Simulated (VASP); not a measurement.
A run of VASP 6.6.1 is set up as follows.

Contents of INCAR:

```
SYSTEM = KMgBr3
PREC = Accurate
ENCUT = 520
EDIFF = 1E-6
ISMEAR = -1
SIGMA = 0.1
LREAL = .FALSE.
LASPH = .TRUE.
NELM = 100
ALGO = Normal
ISIF = 2
LWAVE = .FALSE.
LCHARG = .FALSE.
GGA = CA
NBANDS = 24
```

KPOINTS

```
Automatic mesh
0
Gamma
  4 4 4
  0 0.5 0.5
```

Contents of POSCAR:

```
KMgBr3
1.0
    4.8079810900      0.0225884600     -0.0016630900
    0.0225884600      4.7437946100      0.0180561000
   -0.0016630900      0.0180561000      4.7445300100
K Mg Br
1 1 3
Direct
    0.5084850000      0.5234510000      0.4942420000
    0.0085720000      0.0046090000      0.9810590000
    0.4928650000      0.9880930000      0.9926900000
    0.9819930000      0.5036020000      0.9930210000
    0.9957750000      0.9969900000      0.4834040000
```

Potentials or basis: VASP PAW LDA potentials, release 64 (K_sv, Mg, Br).

Run with:

```sh
$ cat potpaw_LDA.64/K_sv/POTCAR potpaw_LDA.64/Mg/POTCAR potpaw_LDA.64/Br/POTCAR > POTCAR
$ mpirun -np 1 vasp_std > vasp.out
```

Q: Estimate the largest force.

A: 0.812 eV/Å.

Q: Estimate the pressure.

A: 14.2 GPa.

Stress tensor (GPa, compression positive):
```
13.56 -0.36  0.07
-0.36 14.50 -0.18
 0.07 -0.18 14.68
```

The LDA single point behind this (5 atoms in its input) took 37 s of wall time on one MPI rank of Intel Xeon Platinum 8488C (Sapphire Rapids). The host was shared with other jobs.
